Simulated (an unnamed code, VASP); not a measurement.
**SnO2: VASP beside the unnamed code**

```
Sn O
1.0
    -2.02543    2.02543    5.18494
     2.02543   -2.02543    5.18494
     2.02543    2.02543   -5.18494
Sn O
2 4
Direct
  0.00000 0.00000 0.00000
  0.75000 0.25000 0.50000
  0.79763 0.79763 0.00000
  0.20237 0.20237 0.00000
  0.95237 0.45237 0.50000
  0.54763 0.04763 0.50000
```

Alike in both runs: functional PBE; k mesh 10 × 10 × 10; occupations gaussian, width 0.02 eV; no spin polarisation.

The unnamed code relaxed the structure, and its values are those at the end. VASP's run is a single point on that final structure, the one shown.

|  | VASP | unnamed code |
| --- | --- | --- |
| version | VASP 6.6.1 | unnamed code |
| potentials or method | VASP PAW PBE potentials, release 64 (Sn_d, O), cutoff 520 eV | scalar-relativistic, plane waves, PAW |
| valence electrons in the cell | 52 | 52 |

|  | VASP | unnamed code | unnamed code less VASP |
| --- | --- | --- | --- |
| gap on the k mesh at the Fermi level (eV) | 1.31 | 1.32 | +0.012 |
| least direct gap on the mesh (eV) | 1.64 | 1.65 | +0.012 |
| pressure (GPa) | 0.5 | 0.0 | -0.53 |
| rms of the force components (eV/Å) | 0.009 | 0.003 | -0.0065 |

Run times:

- unnamed code: 33 s of wall time on 1 thread of an Intel Xeon Platinum 8259CL (Skylake/Cascade Lake), started by `dft run input.yaml --threads 1 --pin off --max-ram 2560MiB --backend cpu --events-out ev --progress --plain --runs-dir out`.

Each run was timed once on a shared host, so it is rough. The unnamed code's time covers its whole relaxation, of 2 steps. The unnamed code was a development build.
